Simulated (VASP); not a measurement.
Write the native input for VASP 6.6.1 that does the following.

- Task: relaxation of cell and atoms
- Functional: PBE
- Potentials or basis: VASP PAW PBE potentials, release 64 (Be, Au)
- Cutoff: 600 eV
- k mesh: 6 × 6 × 6
- Occupations: gaussian, width 0.1 eV
- Spin: no spin polarisation
- Dipole correction: no
- Further INCAR settings: ALGO = Normal; EDIFF = 1e-07; IBRION = 2; EDIFFG = -0.04; NSW = 90; ISIF = 3

The structure of Be2Au lies in POSCAR:

```
Be2Au
1.0
    3.6259582591      0.0000000000      0.0000000000
   -1.8129791295      3.1401719654      0.0000000000
    0.0000000000      0.0000000000      2.8625989134
Be Au
2 1
Direct
    0.3333333333      0.6666666667      0.5000000000
    0.6666666667      0.3333333333      0.5000000000
    0.0000000000      0.0000000000      0.0000000000
```

The input as run:

INCAR

```
ALGO = Normal
EDIFF = 1E-7
EDIFFG = -0.04
ENCUT = 600
GGA = PE
GGA_COMPAT = False
IBRION = 2
ISIF = 3
ISMEAR = 0
LASPH = True
LCHARG = False
LREAL = False
LWAVE = False
NELM = 120
NELMIN = 4
NSW = 90
PREC = Accurate
SIGMA = 0.1
```

KPOINTS

```
k-points
0
Gamma
  6 6 6
```

Potentials or basis: VASP PAW PBE potentials, release 64 (Be, Au).

Run with:

```console
$ cat potpaw_PBE.64/Be/POTCAR potpaw_PBE.64/Au/POTCAR > POTCAR
$ mpirun -np 1 vasp_std > vasp.out
```

Results of the run:

```json
{
 "Relaxed volume": "11.60 Å³/atom",
 "Relaxed cell": "a = 3.877 Å, b = 3.877 Å, c = 2.673 Å, α = 90.00°, β = 90.00°, γ = 120.00°",
 "Space group after relaxing (to 0.1 Å)": "P6/mmm (No. 191)",
 "Energy gained by relaxing": "85.0 meV/atom",
 "Ionic steps": "5",
 "Pressure after relaxing": "-0.4 GPa",
 "Band gap on the k mesh": "zero (an odd number of electrons rules out a gap without spin polarisation)"
}
```

Caveat: the k points lie up to 0.39 Å⁻¹ apart in the final cell, too coarse for converged energies and pressures of a metal; spin-orbit coupling is left out, which moves the levels of the heavy elements.

Run time: 74 s on 1 thread of Intel Xeon 8259CL, with other jobs on the host, peak memory 0.17 GiB.
